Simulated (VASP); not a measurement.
**AlIn3N2: single point with PBE**

Crystal: AlIn3N2.

```
CELL_PARAMETERS angstrom
4.17788 0.00000 0.00000
-2.08894 3.61815 0.00000
0.00000 0.00000 8.75354
ATOMIC_POSITIONS crystal
Al 0.66667 0.33333 0.50000
In 0.00000 0.00000 0.17019
In 0.00000 0.00000 0.82981
In 0.33333 0.66667 0.50000
N 0.33333 0.66667 0.76194
N 0.33333 0.66667 0.23806
```

The cell was generated, and may not be a known phase.

```
Program                : VASP 6.6.1
Task                   : single point
Functional             : PBE
Potentials or basis    : VASP PAW PBE potentials, release 64 (Al, In_d, N)
Cutoff                 : 600 eV
k mesh                 : 4 × 4 × 2
Occupations            : gaussian, width 0.15 eV
Spin                   : no spin polarisation
Dipole correction      : no
Further INCAR settings : ALGO = Normal; EDIFF = 1e-06; NBANDS = 35
```

| Property | Result |
| --- | --- |
| Pressure | -0.1 GPa |
| Largest force | 0.012 eV/Å |
| Band gap on the k mesh | zero (bands 26 and 27 overlap by 0.21 eV) |

Forces in eV/Å, atoms in the order of the input:
```
Al   0.000  0.000  0.000
In   0.000  0.000 -0.012
In   0.000  0.000  0.012
In   0.000  0.000  0.000
N    0.000  0.000  0.001
N    0.000  0.000 -0.001
```

Stress tensor (GPa, compression positive):
```
-0.04  0.00  0.00
 0.00 -0.04  0.00
 0.00  0.00 -0.21
```

Levels at points of the mesh, in eV from the Fermi level:
```csv
k point,band 24,band 25,band 26,band 27,band 28,band 29
"(0.00, 0.00, 0.00)",-1.53,-1.53,-0.08,1.39,1.50,1.50
"(0.50, 0.00, 0.00)",-2.16,-1.23,-0.22,-0.03,0.48,1.73
"(0.00, 0.00, 0.50)",-1.60,-1.60,0.18,0.94,1.54,1.54
"(0.50, 0.00, 0.50)",-2.32,-1.22,-0.56,0.04,0.98,1.60
```

Wall time 66 s on 1 thread of Intel Xeon 8481C, on a shared host, peak memory 0.3 GiB.

Caveat: the k points lie up to 0.43 Å⁻¹ apart; semilocal functionals underestimate gaps, and a narrow one can read as zero; spin-orbit coupling is left out, which moves the levels of the heavy elements.
